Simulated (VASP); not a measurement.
# NaCl in VASP: single point with PBE

Aim: the single point of NaCl with PBE.

All numbers are computed with VASP 6.6.1; they aren't measurements. Logs are shortened: lines on timing, memory, paths and dates and some standing lists are left out, and cuts for length are marked.

## 1. The cell of the first run

The cell holds a disordered packing, 10 atoms: a = 7.060 Å, b = 3.867 Å, c = 9.070 Å, α = 77.71°, β = 82.32°, γ = 106.02°.

## 2. Single point, PBE

Contents of POSCAR:

```
NaCl
1.0
    6.9870350000     -0.8234570000      0.5858460000
   -0.6855800000      3.7582210000      0.5997830000
    0.5433370000      0.6446760000      9.0302570000
Na Cl
5 5
Direct
    0.0352126079      0.8964462650      0.7376776900
    0.2353345444      0.6962010588      0.3375255253
    0.8352767370      0.0962334520      0.1376059304
    0.6354997119      0.2964699339      0.5375015943
    0.4352871933      0.4965190214      0.9376390536
    0.7352287136      0.1965583420      0.8376033701
    0.5353039577      0.3961474171      0.2376188537
    0.1353078529      0.7963745038      0.0376189600
    0.3354076623      0.5964968138      0.6375245183
    0.9353501643      0.9961704071      0.4375816880
```

Contents of INCAR.step1:

```
SYSTEM = NaCl
  PREC = Accurate
  ENCUT = 520
  EDIFF = 1E-7
  ISMEAR = 0
  SIGMA = 0.02
  LREAL = .False.
  LASPH = .True.
  NELM = 100
  ALGO = Normal
  ISIF = 2
  LWAVE = .False.
  LCHARG = .True.
  GGA = PE
  NBANDS = 46
```

Contents of KPOINTS.step1:

```
Automatic mesh
0
Gamma
  3 5 2
  0 0 0
```

Contents of INCAR.step2:

```
SYSTEM = NaCl
  PREC = Accurate
  ENCUT = 520
  EDIFF = 1E-7
  ISMEAR = -5
  SIGMA = 0.02
  LREAL = .False.
  LASPH = .True.
  NELM = 100
  ALGO = Normal
  ISIF = 2
  LWAVE = .False.
  LCHARG = .False.
  GGA = PE
  LORBIT = 10
  NEDOS = 1001
  ICHARG = 11
```

Contents of KPOINTS.step2:

```
Automatic mesh
0
Gamma
  5 8 3
  0 0 0
```

Potentials or basis: VASP PAW PBE potentials, release 64 (Na_pv, Cl).

Launch:

```console
$ cat potpaw_PBE.64/Na_pv/POTCAR potpaw_PBE.64/Cl/POTCAR > POTCAR
$ cp INCAR.step1 INCAR
$ cp KPOINTS.step1 KPOINTS
$ mpirun -np 1 vasp_std > vasp.out
$ cp INCAR.step2 INCAR
$ cp KPOINTS.step2 KPOINTS
$ mpirun -np 1 vasp_std > vasp.out
```

OUTCAR:

```text
SYSTEM = NaCl
   PREC = Accurate
   ENCUT = 520
   EDIFF = 1E-7
   ISMEAR = -5
   LREAL = .False.
   LASPH = .True.
   NELM = 100
   ISIF = 2
   GGA = PE
   LORBIT = 10
   ICHARG = 11

 ion  position               nearest neighbor table
   1  0.035  0.896  0.738-
   2  0.235  0.696  0.338-
   3  0.835  0.096  0.138-
   4  0.635  0.296  0.538-
   5  0.435  0.497  0.938-
   6  0.735  0.197  0.838-
   7  0.535  0.396  0.238-
   8  0.135  0.796  0.038-
   9  0.335  0.596  0.638-
  10  0.935  0.996  0.438-

  LATTYP: Found a triclinic cell.
 ALAT       =     7.0597418549
 B/A-ratio  =     1.4160475630
 C/A-ratio  =     0.5477591545
 COS(alpha) =     0.0011916714
 COS(beta)  =     0.2759503258
 COS(gamma) =     0.4782186594

  Lattice vectors:

 A1 = (  -6.9870350000,   0.8234570000,  -0.5858460000)
 A2 = (  -5.7581180000,  -2.2900880000,   7.8446280000)
 A3 = (  -0.6855800000,   3.7582210000,   0.5997830000)

Analysis of symmetry for initial positions (statically):
=====================================================================
 Subroutine PRICEL returns:
 Original cell was already a primitive cell.

 Routine SETGRP: Setting up the symmetry group for a
 triclinic supercell.

 Subroutine GETGRP returns: Found  1 space group operations
 (whereof  1 operations were pure point group operations)
 out of a pool of  2 trial point group operations.

The static configuration has the point symmetry C_1 .

Analysis of symmetry for dynamics (positions and initial velocities):
=====================================================================
 Subroutine PRICEL returns:
 Original cell was already a primitive cell.

 Routine SETGRP: Setting up the symmetry group for a
 triclinic supercell.

 Subroutine GETGRP returns: Found  1 space group operations
 (whereof  1 operations were pure point group operations)
 out of a pool of  2 trial point group operations.

The dynamic configuration has the point symmetry C_1 .

 Subroutine INISYM returns: Found  1 space group operations
 (whereof  1 operations are pure point group operations),
 and found     1 'primitive' translations

----------------------------------------------------------------------------------------

[... 129 lines left out ...]
     AMIX     =   0.40;   BMIX     =  1.00
     AMIX_MAG =   1.60;   BMIX_MAG =  1.00
  volume/ion in A,a.u.               =      22.76       153.59
  Fermi-wavevector in a.u.,A,eV,Ry     =   1.105053  2.088247 16.614638  1.221141
  Thomas-Fermi vector in A             =   2.241534
   LORBIT       =     10    0 simple, 1 ext, 2 COOP (PROOUT), +10 PAW based schemes
   GGA     = PE    functional components
   LHFCALC =     F    Hartree Fock is set to
   AEXX    =    0.0000 exact exchange contribution
   IVDW    =     0    specifies the selected vdW correction
   LEPSILON=     F    determine dielectric tensor
   LRPA    =     F    only Hartree local field effects (RPA)
 non-spin polarized calculation
 Fermi weights with tetrahedron method with Bloechl corrections
  energy-cutoff  :      520.00
  volume of cell :      227.60
 maximum number of plane-waves:      6150
 NGX is ok and might be reduce to    54

 number of electron      70.0000005 magnetization

 Free energy of the ion-electron system (eV)
  ---------------------------------------------------
  ext. energy  EPLUGINS =         0.00000000
  ---------------------------------------------------
  free energy    TOTEN  =       -33.84712366 eV

  energy without entropy =      -33.84712366  energy(sigma->0) =      -33.84712366

 E-fermi :  -0.6896     XC(G=0):  -8.1028

 val. band max:       -0.7010849235   @ k =   0.0000   0.0000   0.0000
 cond. band min:       4.2247556890   @ k =   0.0000   0.0000   0.0000
 fundamental gap:      4.9258406125
 Fermi energy:        -0.6896387746

 k-point     1 :       0.0000    0.0000    0.0000
  band No.  band energies     occupation
      1     -21.6884      2.00000
      2     -21.6878      2.00000
      3     -21.6871      2.00000
      4     -21.6867      2.00000
      5     -21.6765      2.00000
      6     -21.6759      2.00000
[... 1069 lines left out ...]
     41       7.5036      0.00000
     42       8.7701      0.00000

 [... further k-points ...]

------------------------ aborting loop because EDIFF is reached ----------------------------------------

  FORCE on cell =-STRESS in cart. coord.  units (eV):
  Direction    XX          YY          ZZ          XY          YZ          ZX
  --------------------------------------------------------------------------------------
  -------------------------------------------------------------------------------------
  Total       -0.1470999      1.8562449     -0.2370644     -0.2989097      0.3190994     -0.1287569
  in kB       -1.0354979     13.0668910     -1.6687961     -2.1041513      2.2462750     -0.9063741
  external PRESSURE =       3.4541990 kB  Pullay stress =       0.0000000 kB

 VOLUME and BASIS-vectors are now :
 -----------------------------------------------------------------------------
  energy-cutoff  :      520.00
  volume of cell :      227.60
      direct lattice vectors                 reciprocal lattice vectors
     6.987035000 -0.823457000  0.585846000     0.147411830  0.028632811 -0.010913664
    -0.685580000  3.758221000  0.599783000     0.034330778  0.275818175 -0.021756473
     0.543337000  0.644676000  9.030257000    -0.011843699 -0.020177219  0.112891902

 POSITION                                       TOTAL-FORCE (eV/Angst)
 -----------------------------------------------------------------------------------
      0.03225      3.81561      7.21972         0.002300      0.000235     -0.001324
      1.35038      2.64028      3.60338        -0.000092      0.000140      0.001679
      5.84490     -0.23744      1.78968         0.000094      0.000219      0.000048
      4.52905      0.93741      5.40390        -0.002661     -0.000763      0.001160
      3.21042      2.11206      9.01994         0.000221     -0.000472     -0.001252
      5.45741      0.67326      8.11240         0.001419     -0.000658      0.000235
      3.59770      1.20120      2.69697         0.000407      0.000846     -0.001115
      0.41986      2.90578      0.89663        -0.000769     -0.000039     -0.000606
      2.28095      2.37657      6.31128        -0.001310     -0.000497      0.001229
      6.09012      3.25571      5.09693         0.000390      0.000988     -0.000055
 -----------------------------------------------------------------------------------
    total drift:                               -0.000310      0.000947      0.001528

  FREE ENERGIE OF THE ION-ELECTRON SYSTEM (eV)
  ---------------------------------------------------
  free  energy   TOTEN  =       -33.8471236561 eV

  energy  without entropy=      -33.8471236561  energy(sigma->0) =      -33.84712366

 total charge

# of ion       s       p       d       tot
------------------------------------------
    1        0.041   5.977   0.000   6.019
    2        0.041   5.977   0.000   6.019
    3        0.041   5.977   0.000   6.019
    4        0.041   5.977   0.000   6.019
    5        0.041   5.977   0.000   6.019
    6        1.588   3.582   0.000   5.170
    7        1.588   3.582   0.000   5.170
    8        1.588   3.582   0.000   5.170
    9        1.588   3.582   0.000   5.170
   10        1.588   3.582   0.000   5.170
--------------------------------------------------
tot          8.146  47.798   0.000  55.944
```

OUTCAR.step1:

```text
SYSTEM = NaCl
   PREC = Accurate
   ENCUT = 520
   EDIFF = 1E-7
   ISMEAR = 0
   LREAL = .False.
   LASPH = .True.
   NELM = 100
[... 1030 lines left out ...]
      0.41986      2.90578      0.89663        -0.000818     -0.000072     -0.000495
      2.28095      2.37657      6.31128        -0.001352     -0.000473      0.001100
      6.09012      3.25571      5.09693         0.000432      0.001039     -0.000160
 -----------------------------------------------------------------------------------
    total drift:                               -0.000064      0.000901      0.001783

  FREE ENERGIE OF THE ION-ELECTRON SYSTEM (eV)
  ---------------------------------------------------
  free  energy   TOTEN  =       -33.8467339684 eV

  energy  without entropy=      -33.8467339684  energy(sigma->0) =      -33.84673397
```

OSZICAR.step1:

```text
N       E                     dE             d eps       ncg     rms          rms(c)
DAV:   1     0.774712604591E+03    0.77471E+03   -0.33647E+04  1472   0.159E+03
DAV:   2     0.719710325479E+02   -0.70274E+03   -0.67514E+03  1656   0.421E+02
DAV:   3    -0.299003771352E+02   -0.10187E+03   -0.10102E+03  1650   0.166E+02
DAV:   4    -0.347046871882E+02   -0.48043E+01   -0.47773E+01  1824   0.381E+01
DAV:   5    -0.348531160486E+02   -0.14843E+00   -0.14816E+00  1938   0.666E+00    0.483E+00
DAV:   6    -0.338796775055E+02    0.97344E+00   -0.18369E+00  1744   0.501E+00    0.362E+00
DAV:   7    -0.338149784448E+02    0.64699E-01   -0.43362E-01  2002   0.244E+00    0.251E+00
DAV:   8    -0.338468014090E+02   -0.31823E-01   -0.57724E-02  1676   0.135E+00    0.671E-01
DAV:   9    -0.338456177901E+02    0.11836E-02   -0.19249E-03  1874   0.261E-01    0.252E-01
DAV:  10    -0.338468202509E+02   -0.12025E-02   -0.33538E-03  1682   0.243E-01    0.120E-01
DAV:  11    -0.338467320821E+02    0.88169E-04   -0.20779E-04  1932   0.693E-02    0.247E-02
DAV:  12    -0.338467317006E+02    0.38150E-06   -0.15916E-05  1734   0.202E-02    0.571E-03
DAV:  13    -0.338467339147E+02   -0.22141E-05   -0.13336E-06  1600   0.648E-03    0.195E-03
DAV:  14    -0.338467339684E+02   -0.53778E-07   -0.13894E-07  1476   0.294E-03
   1 F= -.33846734E+02 E0= -.33846734E+02  d E =-.120565E-17
```

Wall time 4.9 min (1 thread of Intel Xeon 6975P-C (Granite Rapids), shared host); peak memory 0.56 GiB.

What came out:

* Valence electrons inside the program's atomic spheres: Na 6.02; Cl 5.17
